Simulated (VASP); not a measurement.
Write the native input for VASP 6.6.1 that does the following.

```
Task                   : single point
Functional             : PBE
Potentials or basis    : VASP PAW PBE potentials, release 64 (Mg, I)
Cutoff                 : 520 eV
k mesh                 : 8 × 8 × 8
Occupations            : fermi-dirac, width 0.02 eV
Spin                   : no spin polarisation
Dipole correction      : no
Further INCAR settings : ALGO = Normal; EDIFF = 1e-07; NBANDS = 15
```

The structure of MgI2 lies in POSCAR:

```
MgI2
1.0
    2.0274773836      1.1705646132      7.2554234701
   -2.0274773836      1.1705646132      7.2554234701
    0.0000000000     -2.3411292264      7.2554234701
Mg I
1 2
Direct
   -0.0000100360     -0.0000100360     -0.0000100360
    0.4179194844      0.4179194844      0.4179194844
    0.2487572183      0.2487572183      0.2487572183
```

These files were run (other wordings do the same):

INCAR

```
SYSTEM = MgI2
PREC = Accurate
ENCUT = 520
EDIFF = 1E-7
ISMEAR = -1
SIGMA = 0.02
LREAL = .False.
LASPH = .True.
NELM = 100
ALGO = Normal
ISIF = 2
LWAVE = .False.
LCHARG = .False.
GGA = PE
NBANDS = 15
```

KPOINTS

```
Automatic mesh
0
Gamma
  8 8 8
  0 0 0
```

Potentials or basis: VASP PAW PBE potentials, release 64 (Mg, I).

Launch:

```console
$ cat potpaw_PBE.64/Mg/POTCAR potpaw_PBE.64/I/POTCAR > POTCAR
$ mpirun -np 1 vasp_std > vasp.out
```

Results of the run:

- Pressure: 1.0 GPa
- Largest force: 0.011 eV/Å
- Band gap on the k mesh: 2.75 eV (least direct gap 2.87 eV)

Caveat: spin-orbit coupling is left out, which moves the levels of the heavy elements.

Wall time 8.6 min on 1 thread of Intel Xeon 8259CL (shared host), peak memory 0.52 GiB.
